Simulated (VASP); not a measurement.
# CdTe (F-43m) in VASP: elastic constants with LDA

Aim: the elastic constants of CdTe with LDA.

Everything below comes from runs of VASP 6.6.1. Logs are shortened: lines on timing, memory, paths and dates and some standing lists are left out, and cuts for length are marked.

### 1 The cell of the first run

It takes space group F-43m (No. 216, cubic). The conventional cell has a = 6.396 Å, b = 6.396 Å, c = 6.396 Å, α = 90.00°, β = 90.00°, γ = 90.00°. Within 3.7 Å of Cd (site symmetry -43m) lie 4 Te at 2.77 Å. Within 3.7 Å of Te (site symmetry -43m) lie 4 Cd at 2.77 Å.

### 2 Elastic constants, LDA

INCAR

```
SYSTEM = CdTe
  PREC = Accurate
  ENCUT = 600
  EDIFF = 1E-8
  ISMEAR = 0
  SIGMA = 0.01
  LREAL = .False.
  LASPH = .True.
  NELM = 80
  ALGO = Normal
  ISIF = 3
  LWAVE = .False.
  LCHARG = .True.
  GGA = CA
  NBANDS = 16
  IBRION = 6
  NFREE = 2
  POTIM = 0.015
  NSW = 1
```

KPOINTS

```
regular mesh
0
Gamma
  6 6 6
  0 0 0
```

POSCAR

```
CdTe
1.0
    0.0000000000      3.1978000000      3.1978000000
    3.1978000000      0.0000000000      3.1978000000
    3.1978000000      3.1978000000      0.0000000000
Cd Te
1 1
Direct
    0.0000000000      0.0000000000      0.0000000000
    0.2500000000      0.2500000000      0.2500000000
```

Potentials or basis: VASP PAW LDA potentials, release 64 (Cd, Te).

Run with:

```sh
> cat potpaw_LDA.64/Cd/POTCAR potpaw_LDA.64/Te/POTCAR > POTCAR
> mpirun -np 1 vasp_std > vasp.out
```

OUTCAR:

```text
SYSTEM = CdTe
   PREC = Accurate
   ENCUT = 600
   EDIFF = 1E-8
   ISMEAR = 0
   LREAL = .False.
   LASPH = .True.
   NELM = 80
   ISIF = 3
   GGA = CA
   IBRION = 6
   NFREE = 2
   POTIM = 0.015
   NSW = 1

 ion  position               nearest neighbor table
   1  0.000  0.000  0.000-   2 2.77   2 2.77   2 2.77   2 2.77
   2  0.250  0.250  0.250-   1 2.77   1 2.77   1 2.77   1 2.77

  LATTYP: Found a face centered cubic cell.
 ALAT       =     6.3956000000

  Lattice vectors:

 A1 = (   0.0000000000,   3.1978000000,   3.1978000000)
 A2 = (   3.1978000000,   0.0000000000,   3.1978000000)
 A3 = (   3.1978000000,   3.1978000000,   0.0000000000)

Analysis of symmetry for initial positions (statically):
=====================================================================
 Subroutine PRICEL returns:
 Original cell was already a primitive cell.

 Routine SETGRP: Setting up the symmetry group for a
 face centered cubic supercell.

 Subroutine GETGRP returns: Found 24 space group operations
 (whereof 24 operations were pure point group operations)
 out of a pool of 48 trial point group operations.

The static configuration has the point symmetry T_d .

Analysis of symmetry for dynamics (positions and initial velocities):
=====================================================================
 Subroutine PRICEL returns:
 Original cell was already a primitive cell.

 Routine SETGRP: Setting up the symmetry group for a
 face centered cubic supercell.

 Subroutine GETGRP returns: Found 24 space group operations
 (whereof 24 operations were pure point group operations)
 out of a pool of 48 trial point group operations.

The dynamic configuration has the point symmetry T_d .

 Subroutine INISYM returns: Found 24 space group operations
 (whereof 24 operations are pure point group operations),
 and found     1 'primitive' translations

----------------------------------------------------------------------------------------

                                     Primitive cell

  volume of cell :      65.4009

  direct lattice vectors                    reciprocal lattice vectors
     0.000000000  3.197800000  3.197800000    -0.156357496  0.156357496  0.156357496
     3.197800000  0.000000000  3.197800000     0.156357496 -0.156357496  0.156357496
     3.197800000  3.197800000  0.000000000     0.156357496  0.156357496 -0.156357496

  length of vectors
     4.522372130  4.522372130  4.522372130     0.270819127  0.270819127  0.270819127

  position of ions in fractional coordinates (direct lattice)
     0.000000000  0.000000000  0.000000000
     0.250000000  0.250000000  0.250000000

  ion indices of the primitive-cell ions
   primitive index   ion index
                 1           1
                 2           2

----------------------------------------------------------------------------------------

 KPOINTS: regular mesh

Automatic generation of k-mesh.
 Grid dimensions read from file:
 generate k-points for:    6    6    6

 Generating k-lattice:
[... 93 lines left out ...]

 number of electron      17.9999997 magnetization

 Free energy of the ion-electron system (eV)
  ---------------------------------------------------
  ext. energy  EPLUGINS =         0.00000000
  ---------------------------------------------------
  free energy    TOTEN  =        -6.04277034 eV

  energy without entropy =       -6.04277034  energy(sigma->0) =       -6.04277034

------------------------ aborting loop because EDIFF is reached ----------------------------------------

  FORCE on cell =-STRESS in cart. coord.  units (eV):
  Direction    XX          YY          ZZ          XY          YZ          ZX
  --------------------------------------------------------------------------------------
  -------------------------------------------------------------------------------------
  Total        0.2242671      0.2242671      0.2242671      0.0000000     -0.0000000      0.0000000
  in kB        5.4940446      5.4940446      5.4940446      0.0000000     -0.0000000      0.0000000
  external PRESSURE =       5.4940446 kB  Pullay stress =       0.0000000 kB
[... 89 lines left out ...]
  FREE ENERGIE OF THE ION-ELECTRON SYSTEM (eV)
  ---------------------------------------------------
  free  energy   TOTEN  =        -6.0365781640 eV

  energy  without entropy=       -6.0365781640  energy(sigma->0) =       -6.03657816

[... ionic steps 4 to 14 ...]

--------------------------------------- Ionic step       15  -------------------------------------------

 number of electron      17.9999999 magnetization

------------------------ aborting loop because EDIFF is reached ----------------------------------------
[... 67 lines left out ...]
--------------------------------------- Ionic step       17  -------------------------------------------

 number of electron      17.9999997 magnetization

 Free energy of the ion-electron system (eV)
  ---------------------------------------------------
  ext. energy  EPLUGINS =         0.00000000
  ---------------------------------------------------
  free energy    TOTEN  =        -6.04220105 eV

  energy without entropy =       -6.04220105  energy(sigma->0) =       -6.04220105

 E-fermi :   2.6446     XC(G=0):  -9.1180

 val. band max:        2.5473658185   @ k =   0.0000   0.0000   0.0000
 cond. band min:       3.2071367568   @ k =   0.0000   0.0000   0.0000
 fundamental gap:      0.6597709382
 Fermi energy:         2.6446439998

 k-point     1 :       0.0000    0.0000    0.0000
  band No.  band energies     occupation
      1      -8.9411      2.00000
      2      -5.9166      2.00000
      3      -5.9089      2.00000
      4      -5.9013      2.00000
      5      -5.6146      2.00000
      6      -5.6145      2.00000
[... 433 lines left out ...]
      3      -5.8149      2.00000
      4      -5.6323      2.00000
      5      -5.6020      2.00000
      6      -5.2100      2.00000
[... 8 lines left out ...]
     15      12.5130      0.00000
     16      12.9298      0.00000

 [... further k-points ...]

------------------------ aborting loop because EDIFF is reached ----------------------------------------

  FORCE on cell =-STRESS in cart. coord.  units (eV):
  Direction    XX          YY          ZZ          XY          YZ          ZX
  --------------------------------------------------------------------------------------
  -------------------------------------------------------------------------------------
  Total        0.2248083      0.2266512      0.2266512      0.0000000      0.1025825      0.0000000
  in kB        5.5073031      5.5524508      5.5524508      0.0000000      2.5130423      0.0000000
  external PRESSURE =       5.5374016 kB  Pullay stress =       0.0000000 kB
[... 17 lines left out ...]
  FREE ENERGIE OF THE ION-ELECTRON SYSTEM (eV)
  ---------------------------------------------------
  free  energy   TOTEN  =        -6.0422010463 eV

  energy  without entropy=       -6.0422010463  energy(sigma->0) =       -6.04220105

 INTERNAL STRAIN TENSORS FROM STRAINED CELLS
 ============================================

 INTERNAL STRAIN TENSOR FOR ION    1 for displacements in x,y,z  (eV/Angst):
          X           Y           Z          XY          YZ          ZX
  --------------------------------------------------------------------------------
  x    -0.00000    -0.00000     0.00000    -0.00000     6.82540     0.00000
  y    -0.00000     0.00000     0.00000     0.00000    -0.00000     6.82549
  z    -0.00000    -0.00000    -0.00000     6.82603     0.00000     0.00000

 INTERNAL STRAIN TENSORS FROM DISPLACED ATOMS
 ============================================

 INTERNAL STRAIN TENSOR FOR ION    1 for displacements in x,y,z  (eV/Angst):
          X           Y           Z          XY          YZ          ZX
  --------------------------------------------------------------------------------
  x    -0.00000    -0.00000    -0.00000     0.00000     6.83858     0.00000
  y    -0.00000     0.00000    -0.00000     0.00000     0.00000     6.83858
  z    -0.00000    -0.00000    -0.00000     6.83858     0.00000     0.00000

 INTERNAL STRAIN TENSOR FOR ION    2 for displacements in x,y,z  (eV/Angst):
          X           Y           Z          XY          YZ          ZX
  --------------------------------------------------------------------------------
  x     0.00000     0.00000     0.00000     0.00000    -6.83979     0.00000
  y    -0.00000     0.00000    -0.00000     0.00000     0.00000    -6.83979
  z     0.00000     0.00000     0.00000    -6.83979     0.00000     0.00000

 Eigenvectors and eigenvalues of the dynamical matrix
 ----------------------------------------------------

   1 f  =    4.546497 THz    28.566486 2PiTHz  151.654829 cm-1    18.802794 meV
             X         Y         Z           dx          dy          dz
      0.000000  0.000000  0.000000     0.000000    0.728839    0.000000
      1.598900  1.598900  1.598900     0.000000   -0.684685    0.000000
[... 21 lines left out ...]
   6 f/i=    0.001987 THz     0.012484 2PiTHz    0.066277 cm-1     0.008217 meV
             X         Y         Z           dx          dy          dz
      0.000000  0.000000  0.000000     0.000000    0.000000   -0.684685
      1.598900  1.598900  1.598900     0.000000    0.000000   -0.728839

--------------------------------------------------------------------------------------------------------

 ELASTIC MODULI CONTR FROM IONIC RELAXATION (kBar)
 Direction    XX          YY          ZZ          XY          YZ          ZX
 --------------------------------------------------------------------------------
 XX          -0.0000     -0.0000     -0.0000      0.0000      0.0000     -0.0000
 YY          -0.0000     -0.0000     -0.0000      0.0000      0.0000     -0.0000
 ZZ          -0.0000     -0.0000     -0.0000      0.0000      0.0000     -0.0000
 XY           0.0000      0.0000      0.0000   -226.6890     -0.0000     -0.0000
 YZ           0.0000      0.0000      0.0000     -0.0000   -226.6890     -0.0000
 ZX          -0.0000     -0.0000     -0.0000     -0.0000     -0.0000   -226.6890
 --------------------------------------------------------------------------------

 TOTAL ELASTIC MODULI (kBar)
 Direction    XX          YY          ZZ          XY          YZ          ZX
 --------------------------------------------------------------------------------
 XX         601.6495    422.3013    422.3013      0.0000      0.0000      0.0000
 YY         422.3013    601.6495    422.3013     -0.0000      0.0000     -0.0000
 ZZ         422.3013    422.3013    601.6495      0.0000      0.0000      0.0000
 XY           0.0000     -0.0000      0.0000    212.4675     -0.0000     -0.0000
 YZ           0.0000      0.0000      0.0000     -0.0000    212.4675     -0.0000
 ZX           0.0000     -0.0000      0.0000     -0.0000     -0.0000    212.4675
 --------------------------------------------------------------------------------
```

Wall time 5.6 min (1 thread of Intel Xeon Platinum 8488C (Sapphire Rapids), shared host); peak memory 0.28 GiB.

What came out:

```
Elastic constants C11, C12, C44                         : 61, 43, 21 GPa
Voigt bulk modulus                                      : 49 GPa
Highest phonon frequency at Γ, LO-TO splitting left out : 152 cm⁻¹
```

Phonon frequencies in cm⁻¹ (negative: imaginary):
| q point | frequencies |
| --- | --- |
| (0.000, 0.000, 0.000) | 0 0 0 152 152 152 |

Elastic tensor in Voigt notation (GPa, in the Cartesian axes of the cell as first typed):
```
61 43 43  0  0  0
43 61 43  0  0  0
43 43 61  0  0  0
 0  0  0 21  0  0
 0  0  0  0 21  0
 0  0  0  0  0 21
```

Clamped-ion elastic tensor (GPa):
```
61 43 43  0  0  0
43 61 43  0  0  0
43 43 61  0  0  0
 0  0  0 44  0  0
 0  0  0  0 44  0
 0  0  0  0  0 44
```

Note on the elastic constants: the cell is under a pressure of 0.55 GPa, the mean of the first three numbers on OUTCAR's first "in kB" line. By convention, VASP's IBRION = 6 tables give the curvature of the energy in logarithmic strain, while the moduli and stability follow from the slopes of stress against strain. In a stressed cell the two differ by the pressure in the nine constants of the upper-left block (C11, C12, …, C33). So 0.55 GPa was added to those nine, and the others, such as C44, are unchanged. That makes C11 61 GPa in place of 60, and the Voigt bulk modulus 49 GPa in place of 48. The table in the OUTCAR excerpt is as VASP printed it.

Caveat: spin-orbit coupling is left out, which moves the levels of the heavy elements.
